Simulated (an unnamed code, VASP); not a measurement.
**Li2O: VASP beside the unnamed code**

```
Li O
1.0
     1.63490    0.94391    2.67206
    -1.63490    0.94391    2.67206
     0.00000   -1.88783    2.67206
Li O
2 1
Direct
  0.24990 0.24990 0.24990
  0.75010 0.75010 0.75010
  0.00000 0.00000 0.00000
```

Alike in both runs: functional PBE; k mesh 6 × 6 × 6; occupations gaussian, width 0.1 eV; no spin polarisation.

The unnamed code relaxed the structure, and its values are those at the end. VASP's run is a single point on that final structure, the one shown.

```csv
,VASP,unnamed code
version,VASP 6.6.1,unnamed code
potentials or method,"VASP PAW PBE potentials, release 64 (Li_sv, O), cutoff 750 eV","scalar-relativistic, plane waves, PAW"
valence electrons in the cell,12,12
```

The unnamed code gave:

```
gap on the k mesh at the Fermi level (eV) : 4.98
least direct gap on the mesh (eV)         : 5.24
pressure (GPa)                            : 0.0
```

What did VASP give for the same quantities?

gap on the k mesh at the Fermi level (eV): 4.97; least direct gap on the mesh (eV): 5.24; pressure (GPa): -0.3.

The functional is the same, so the differences come from potentials, cutoffs and numerics.

How long it took:

- unnamed code: 8.4 s of wall time on 1 thread of an Intel Xeon at 2.5 GHz (Skylake/Cascade Lake), started by `dft run input.yaml --threads 1 --pin off --max-ram 2560MiB --backend cpu --events-out ev --progress --plain --runs-dir out`.

Each time is that of a single run on a shared host, so it is rough. The unnamed code's time covers its whole relaxation, of 5 steps. The unnamed code was a development build.
